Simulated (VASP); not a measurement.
# As (R-3m) in VASP: a series of runs

As is run at these levels: PBEsol; tasks: single point, relaxation of cell and atoms.

Everything below comes from runs of VASP 6.6.1. Logs are shortened: lines on timing, memory, paths and dates and some standing lists are left out, and cuts for length are marked.

## (1) The cell of the first run

It takes space group R-3m (No. 166, trigonal). The conventional cell has a = 3.781 Å, b = 3.781 Å, c = 10.101 Å, α = 90.00°, β = 90.00°, γ = 120.00°. As (site symmetry 3m) has 6 As at 2.53 to 3.02 Å within 3.3 Å.

## (2) Single point, PBEsol

Input file INCAR:

```
PREC = Accurate
ENCUT = 520
EDIFF = 1E-7
ISMEAR = 0
SIGMA = 0.1
LREAL = False
LASPH = True
NELM = 100
ALGO = Normal
ISIF = 2
LWAVE = False
LCHARG = True
GGA = PS
LELF = True
LVHAR = True
NBANDS = 12
```

Input file KPOINTS:

```
regular mesh
0
Gamma
  15 15 15
```

Input file POSCAR:

```
As
1.0
    1.8907311320      1.0916141280      3.3668662233
   -1.8907311320      1.0916141280      3.3668662233
    0.0000000000     -2.1832282560      3.3668662233
As
2
Direct
    0.2302033416      0.2302033416      0.2302033416
    0.7697966584      0.7697966584      0.7697966584
```

Potentials or basis: VASP PAW PBE potentials, release 64 (As).

On the command line:

```bash
$ cat potpaw_PBE.64/As/POTCAR > POTCAR
$ mpirun -np 1 vasp_std > vasp.out
```

OUTCAR:

```text
PREC = Accurate
   ENCUT = 520
   EDIFF = 1E-7
   ISMEAR = 0
   LREAL = False
   LASPH = True
   NELM = 100
   ISIF = 2
   GGA = PS

 ion  position               nearest neighbor table
   1  0.230  0.230  0.230-   2 2.53   2 2.53   2 2.53
   2  0.770  0.770  0.770-   1 2.53   1 2.53   1 2.53

  LATTYP: Found a trigonal (rhomboedric) cell.
 ALAT       =     4.0127638584
 COS(alpha) =     0.5559801974

  Lattice vectors:

 A1 = (   1.8907311320,   1.0916141280,   3.3668662233)
 A2 = (  -1.8907311320,   1.0916141280,   3.3668662233)
 A3 = (   0.0000000000,  -2.1832282560,   3.3668662233)

Analysis of symmetry for initial positions (statically):
=====================================================================
 Subroutine PRICEL returns:
 Original cell was already a primitive cell.

 Routine SETGRP: Setting up the symmetry group for a
 trigonal (rhombohedral) supercell.

 Subroutine GETGRP returns: Found 12 space group operations
 (whereof 12 operations were pure point group operations)
 out of a pool of 12 trial point group operations.

The static configuration has the point symmetry D_3d.

Analysis of symmetry for dynamics (positions and initial velocities):
=====================================================================
 Subroutine PRICEL returns:
 Original cell was already a primitive cell.

 Routine SETGRP: Setting up the symmetry group for a
 trigonal (rhombohedral) supercell.

 Subroutine GETGRP returns: Found 12 space group operations
 (whereof 12 operations were pure point group operations)
 out of a pool of 12 trial point group operations.

The dynamic configuration has the point symmetry D_3d.

 Subroutine INISYM returns: Found 12 space group operations
 (whereof 12 operations are pure point group operations),
 and found     1 'primitive' translations

----------------------------------------------------------------------------------------

                                     Primitive cell

  volume of cell :      41.6942

  direct lattice vectors                    reciprocal lattice vectors
     1.890731132  1.091614128  3.366866223     0.264447965  0.152679104  0.099004033
    -1.890731132  1.091614128  3.366866223    -0.264447965  0.152679104  0.099004033
     0.000000000 -2.183228256  3.366866223     0.000000000 -0.305358207  0.099004033

  length of vectors
     4.012763858  4.012763858  4.012763858     0.321006905  0.321006905  0.321006905

  position of ions in fractional coordinates (direct lattice)
     0.230203342  0.230203342  0.230203342
     0.769796658  0.769796658  0.769796658

  ion indices of the primitive-cell ions
   primitive index   ion index
                 1           1
                 2           2

----------------------------------------------------------------------------------------

 KPOINTS: regular mesh

Automatic generation of k-mesh.
 Grid dimensions read from file:
 generate k-points for:   15   15   15

 Generating k-lattice:

  Cartesian coordinates                     Fractional coordinates (reciprocal lattice)
     0.017629864  0.010178607  0.006600269     0.066666667  0.000000000 -0.000000000
    -0.017629864  0.010178607  0.006600269     0.000000000  0.066666667 -0.000000000
     0.000000000 -0.020357214  0.006600269    -0.000000000 -0.000000000  0.066666667

  Length of vectors
     0.021400460  0.021400460  0.021400460

  Shift w.r.t. Gamma in fractional coordinates (k-lattice)
     0.000000000  0.000000000  0.000000000

 Subroutine IBZKPT returns following result:
 ===========================================

 Found    344 irreducible k-points:

 Following reciprocal coordinates:
            Coordinates               Weight
  0.000000  0.000000  0.000000      1.000000
  0.066667 -0.000000  0.000000      6.000000
  0.133333  0.000000  0.000000      6.000000
  0.200000 -0.000000  0.000000      6.000000
  0.266667  0.000000  0.000000      6.000000
  0.333333 -0.000000  0.000000      6.000000
[... 16 lines left out ...]
  0.133333  0.133333  0.000000      6.000000
  0.200000  0.133333 -0.000000     12.000000
 [... further k-points ...]
   k-points           NKPTS =    344   k-points in BZ     NKDIM =    344   number of bands    NBANDS=     12
   number of dos      NEDOS =    301   number of ions     NIONS =      2
   total plane-waves  NPLWV =  27000
   dimension x,y,z NGX =    30 NGY =   30 NGZ =   30
   dimension x,y,z NGXF=    60 NGYF=   60 NGZF=   60
   ions per type =               2
   NGX,Y,Z   is equivalent  to a cutoff of  12.43, 12.43, 12.43 a.u.
   NGXF,Y,Z  is equivalent  to a cutoff of  24.86, 24.86, 24.86 a.u.
 SYSTEM =  unknown system
   PREC   = accura    normal or accurate (medium, high low for compatibility)
   ISTART =      0    job   : 0-new  1-cont  2-samecut
   ICHARG =      2    charge: 1-file 2-atom 10-const
   ISPIN  =      1    spin polarized calculation?
   LNONCOLLINEAR =      F non collinear calculations
   LSORBIT =      F    spin-orbit coupling
   LASPH  =      T    aspherical Exc in radial PAW
   ENCUT  =  520.0 eV  38.22 Ry    6.18 a.u.   7.46  7.46  7.46*2*pi/ulx,y,z
   NELM   =    100;   NELMIN=  2; NELMDL= -5     # of ELM steps
   EDIFF  = 0.1E-06   stopping-criterion for ELM
   LREAL  =      F    real-space projection
   EDIFFG = 0.1E-05   stopping-criterion for IOM
   NSW    =      0    number of steps for IOM
   IBRION =     -1    ionic relax: 0-MD 1-quasi-New 2-CG
   NFREE  =      0    steps in history (QN), initial steepest desc. (CG)
   ISIF   =      2    stress and relaxation
   ISYM   =      2    0-nonsym 1-usesym 2-fastsym
   POTIM  = 0.5000    time-step for ionic-motion
   TEBEG  =    0.0;   TEEND  =   0.0 temperature during run
   PSTRESS=    0.0 pullay stress
   NELECT =      10.0000    total number of electrons
   NUPDOWN=      -1.0000    fix difference up-down
   EMIN   =  10.00;   EMAX   =-10.00  energy-range for DOS
   EFERMI =   0.00;   METHOD = LEGACY
   ISMEAR =     0;   SIGMA  =   0.10  broadening in eV -4-tet -1-fermi 0-gaus
   EFERMI_NEDOS =   21; number of points for ismear=-14 and -15
   IALGO  =     38    algorithm
   IMIX   =      4    mixing-type and parameters
     AMIX     =   0.40;   BMIX     =  1.00
     AMIX_MAG =   1.60;   BMIX_MAG =  1.00
  volume/ion in A,a.u.               =      20.85       140.68
  Fermi-wavevector in a.u.,A,eV,Ry     =   1.017145  1.922125 14.076366  1.034584
  Thomas-Fermi vector in A             =   2.150529
   LORBIT       =      0    0 simple, 1 ext, 2 COOP (PROOUT), +10 PAW based schemes
   GGA     = PS    functional components
   LHFCALC =     F    Hartree Fock is set to
   AEXX    =    0.0000 exact exchange contribution
   IVDW    =     0    specifies the selected vdW correction
   LEPSILON=     F    determine dielectric tensor
   LRPA    =     F    only Hartree local field effects (RPA)
 non-spin polarized calculation
 Gauss-broadening in eV      SIGMA  =   0.10
  energy-cutoff  :      520.00
  volume of cell :       41.69
 maximum number of plane-waves:      1135
 NGX is ok and might be reduce to    30

 number of electron      10.0000000 magnetization

 Free energy of the ion-electron system (eV)
  ---------------------------------------------------
  ext. energy  EPLUGINS =         0.00000000
  ---------------------------------------------------
  free energy    TOTEN  =       -10.21479957 eV

  energy without entropy =      -10.21420153  energy(sigma->0) =      -10.21450055

 E-fermi :   5.6430     XC(G=0): -10.2727

 val. band max:        5.6368425083   @ k =   0.4000   0.2667   0.2667
 cond. band min:       5.6603640457   @ k =   0.3333   0.2000   0.2000
 fundamental gap:      0.0235215374
 Fermi energy:         5.6429975431

 k-point     1 :       0.0000    0.0000    0.0000
  band No.  band energies     occupation
      1      -9.5208      2.00000
      2       0.0896      2.00000
      3       3.2563      2.00000
      4       3.5666      2.00000
      5       3.5666      2.00000
      6       7.7200      0.00000
      7       8.7627      0.00000
      8       8.7627      0.00000
      9      12.0912      0.00000
     10      12.0912      0.00000
     11      12.5034      0.00000
     12      14.1606      0.00000

 k-point     2 :       0.0667   -0.0000    0.0000
  band No.  band energies     occupation
      1      -9.4604      2.00000
      2      -0.1738      2.00000
      3       3.2817      2.00000
      4       3.5354      2.00000
      5       3.6153      2.00000
      6       7.7807      0.00000
      7       8.6163      0.00000
      8       8.6660      0.00000
      9      11.7317      0.00000
     10      12.0265      0.00000
     11      12.2019      0.00000
     12      14.5996      0.00000

 k-point     3 :       0.1333    0.0000    0.0000
  band No.  band energies     occupation
      1      -9.2797      2.00000
      2      -0.8492      2.00000
      3       3.2472      2.00000
      4       3.4528      2.00000
      5       3.8168      2.00000
      6       7.7719      0.00000
      7       8.2764      0.00000
      8       8.3676      0.00000
      9      11.2550      0.00000
     10      11.9577      0.00000
     11      12.1211      0.00000
     12      15.6242      0.00000

 k-point     4 :       0.2000   -0.0000    0.0000
  band No.  band energies     occupation
      1      -8.9804      2.00000
      2      -1.7487      2.00000
      3       3.1778      2.00000
      4       3.3440      2.00000
      5       4.0841      2.00000
      6       7.4254      0.00000
      7       7.8333      0.00000
      8       7.9219      0.00000
      9      11.3316      0.00000
     10      12.0325      0.00000
     11      12.5823      0.00000
     12      16.9423      0.00000

 k-point     5 :       0.2667    0.0000    0.0000
  band No.  band energies     occupation
      1      -8.5659      2.00000
      2      -2.7416      2.00000
      3       3.1389      2.00000
      4       3.2354      2.00000
      5       4.3434      2.00000
      6       6.9136      0.00000
      7       7.2487      0.00000
      8       7.4447      0.00000
      9      11.8613      0.00000
     10      12.5665      0.00000
     11      13.3700      0.00000
     12      18.2171      0.00000
[... 228 lines left out ...]
      1      -9.1309      2.00000
      2      -1.2530      2.00000
      3       2.9022      2.00000
      4       3.5997      2.00000
      5       3.9408      2.00000
      6       7.5405      0.00000
      7       7.6958      0.00000
      8       8.6611      0.00000
      9      10.9731      0.00000
     10      12.0352      0.00000
     11      12.7417      0.00000
     12      15.1336      0.00000

 k-point    22 :      -0.0667    0.0667    0.0000
  band No.  band energies     occupation
      1      -9.3554      2.00000
      2      -0.5431      2.00000
      3       3.1447      2.00000
      4       3.5229      2.00000
      5       3.7530      2.00000
      6       7.8304      0.00000
      7       8.1536      0.00000
      8       8.7501      0.00000
      9      11.2662      0.00000
     10      11.8825      0.00000
     11      12.4355      0.00000
     12      14.5183      0.00000

 k-point    23 :       0.1333    0.1333    0.0000
  band No.  band energies     occupation
      1      -9.2195      2.00000
      2      -0.9488      2.00000
      3       2.6764      2.00000
      4       3.0473      2.00000
      5       4.7590      2.00000
      6       6.9212      0.00000
      7       8.1482      0.00000
      8       9.2255      0.00000
      9      11.2340      0.00000
     10      12.4388      0.00000
     11      12.8623      0.00000
     12      14.6578      0.00000

 k-point    24 :       0.2000    0.1333   -0.0000
  band No.  band energies     occupation
      1      -9.0112      2.00000
      2      -1.4616      2.00000
      3       2.4021      2.00000
      4       2.8459      2.00000
      5       4.8697      2.00000
      6       6.6724      0.00000
      7       8.2287      0.00000
      8       9.2313      0.00000
      9      10.9272      0.00000
     10      12.7265      0.00000
     11      13.3976      0.00000
     12      15.0745      0.00000

 [... further k-points ...]

------------------------ aborting loop because EDIFF is reached ----------------------------------------

  FORCE on cell =-STRESS in cart. coord.  units (eV):
  Direction    XX          YY          ZZ          XY          YZ          ZX
  --------------------------------------------------------------------------------------
  -------------------------------------------------------------------------------------
  Total        0.1180755      0.1180755      0.0809723      0.0000000     -0.0000000     -0.0000000
  in kB        4.5372670      4.5372670      3.1115106      0.0000000     -0.0000000     -0.0000000
  external PRESSURE =       4.0620149 kB  Pullay stress =       0.0000000 kB

 VOLUME and BASIS-vectors are now :
 -----------------------------------------------------------------------------
  energy-cutoff  :      520.00
  volume of cell :       41.69
      direct lattice vectors                 reciprocal lattice vectors
     1.890731132  1.091614128  3.366866223     0.264447965  0.152679104  0.099004033
    -1.890731132  1.091614128  3.366866223    -0.264447965  0.152679104  0.099004033
     0.000000000 -2.183228256  3.366866223     0.000000000 -0.305358207  0.099004033

 POSITION                                       TOTAL-FORCE (eV/Angst)
 -----------------------------------------------------------------------------------
      0.00000      0.00000      2.32519         0.000000     -0.000000      0.056717
      0.00000      0.00000      7.77541         0.000000      0.000000     -0.056717
 -----------------------------------------------------------------------------------
    total drift:                               -0.000000      0.000000     -0.000000

  FREE ENERGIE OF THE ION-ELECTRON SYSTEM (eV)
  ---------------------------------------------------
  free  energy   TOTEN  =       -10.2147995692 eV

  energy  without entropy=      -10.2142015325  energy(sigma->0) =      -10.21450055
```

Run time: 66 s. Hardware: 1 thread of AMD EPYC 9R45 (Zen 5), shared host; peak memory 0.25 GiB.

Results:

```
Free energy            : -10.2148 eV
Pressure               : 0.4 GPa
Largest force          : 0.057 eV/Å
Band gap on the k mesh : zero (bands 5 and 6 overlap by 0.14 eV)
```

Forces in eV/Å, atoms in the order of the input:
```
As   0.000  0.000  0.057
As   0.000  0.000 -0.057
```

Caveat: the PAW data sets were made with another functional, which shifts forces and pressure a little.

## (3) Relaxation of cell and atoms, PBEsol

Input file INCAR:

```
PREC = Accurate
ENCUT = 600
EDIFF = 1E-6
ISMEAR = 0
SIGMA = 0.1
LREAL = F
LASPH = T
NELM = 60
ALGO = Normal
ISIF = 3
LWAVE = F
LCHARG = F
GGA = PS
IBRION = 2
NSW = 70
EDIFFG = -0.005
```

Input file KPOINTS:

```
Automatic mesh
0
Gamma
  15 15 15
```

Input file POSCAR:

```
As
1.0
    1.8913993374      1.0919999166      3.3687099905
   -1.8913993374      1.0919999166      3.3687099905
    0.0000000000     -2.1839998332      3.3687099905
As
2
Direct
    0.2303448516      0.2303448516      0.2303448516
    0.7696551484      0.7696551484      0.7696551484
```

Potentials or basis: VASP PAW PBE potentials, release 64 (As).

On the command line:

```bash
$ cat potpaw_PBE.64/As/POTCAR > POTCAR
$ mpirun -np 1 vasp_std > vasp.out
```

Run time: 2.5 min. Hardware: 1 thread of AMD EPYC 9R45 (Zen 5), shared host; peak memory 0.27 GiB.

Results (log left out):

- Free energy: -10.2152 eV
- Relaxed volume: 20.91 Å³/atom
- Relaxed cell: a = 4.013 Å, b = 4.013 Å, c = 4.013 Å, α = 56.33°, β = 56.33°, γ = 56.33°
- Space group after relaxing (to 0.1 Å): R-3m (No. 166)
- Energy gained by relaxing: 0.1 meV/atom
- Ionic steps: 8
- Pressure after relaxing: 0.0 GPa
- Largest force after relaxing: 0.004 eV/Å
- Band gap on the k mesh: zero (bands 5 and 6 overlap by 0.13 eV)

Forces on the atoms (eV/Å):
```
As   0.000  0.000  0.004
As   0.000  0.000 -0.004
```

Step by step:
```csv
step,energy change (eV),largest force (eV/Å),pressure (GPa),volume (Å³)
1,0.0000,0.0268,0.25,41.75
2,0.0000,0.0172,-0.22,41.94
3,-0.0001,0.0024,-0.01,41.85
4,-0.0001,0.0017,-0.01,41.86
5,-0.0001,0.0005,-0.02,41.86
6,-0.0001,0.0012,-0.03,41.86
7,-0.0001,0.0024,-0.03,41.85
8,-0.0001,0.0044,-0.02,41.83
```

Final structure:
```
As
1.0
     1.89433    1.09369    3.36497
    -1.89433    1.09369    3.36497
     0.00000   -2.18739    3.36497
As
2
Direct
  0.23046 0.23046 0.23046
  0.76954 0.76954 0.76954
```

Levels at points of the mesh, in eV from the Fermi level:
| k point | band 3 | band 4 | band 5 | band 6 | band 7 | band 8 |
| --- | --- | --- | --- | --- | --- | --- |
| (0.00, 0.00, 0.00) | -2.36 | -2.06 | -2.06 | 2.12 | 3.13 | 3.13 |

Caveat: the PAW data sets were made with another functional, which shifts forces and pressure a little.

## (4) Single point, PBEsol

Input file INCAR:

```
PREC = Accurate
ENCUT = 520
EDIFF = 1E-7
ISMEAR = 0
SIGMA = 0.1
LREAL = False
LASPH = True
NELM = 100
ALGO = Fast
ISIF = 2
LWAVE = False
LCHARG = True
GGA = PS
LELF = True
LVHAR = True
NBANDS = 12
```

Input file KPOINTS:

```
regular mesh
0
Gamma
  15 15 15
```

Input file POSCAR:

```
As
1.0
    1.8907311320      1.0916141280      3.3668662233
   -1.8907311320      1.0916141280      3.3668662233
    0.0000000000     -2.1832282560      3.3668662233
As
2
Direct
    0.2302033416      0.2302033416      0.2302033416
    0.7697966584      0.7697966584      0.7697966584
```

On the command line:

```bash
$ cat potpaw_PBE.64/As/POTCAR > POTCAR
$ mpirun -np 1 vasp_std > vasp.out
```

Run time: 2.2 min. Hardware: 1 thread of Oxide Virtual Turin-like, shared host; peak memory 0.24 GiB.

Results (log left out):

```yaml
Free_energy: -10.2148 eV
Pressure: 0.4 GPa
Largest_force: 0.057 eV/Å
Band_gap_on_the_k_mesh: zero (bands 5 and 6 overlap by 0.14 eV)
```

Forces on the atoms (eV/Å):
```
As   0.000  0.000  0.057
As   0.000  0.000 -0.057
```

Stress tensor (GPa, compression positive):
```
0.45 0.00 0.00
0.00 0.45 0.00
0.00 0.00 0.31
```

Levels at points of the mesh, in eV from the Fermi level:
```csv
k point,band 1,band 2,band 3,band 4,band 5,band 6,band 7,band 8,band 9,band 10
"(0.00, 0.00, 0.00)",-15.16,-5.55,-2.39,-2.08,-2.08,2.08,3.12,3.12,6.45,6.45
```

Caveat: the PAW data sets were made with another functional, which shifts forces and pressure a little.

[end of part 1 of 2]

The gap in the log of VASP goes by the Fermi energy; the results here count the filled bands.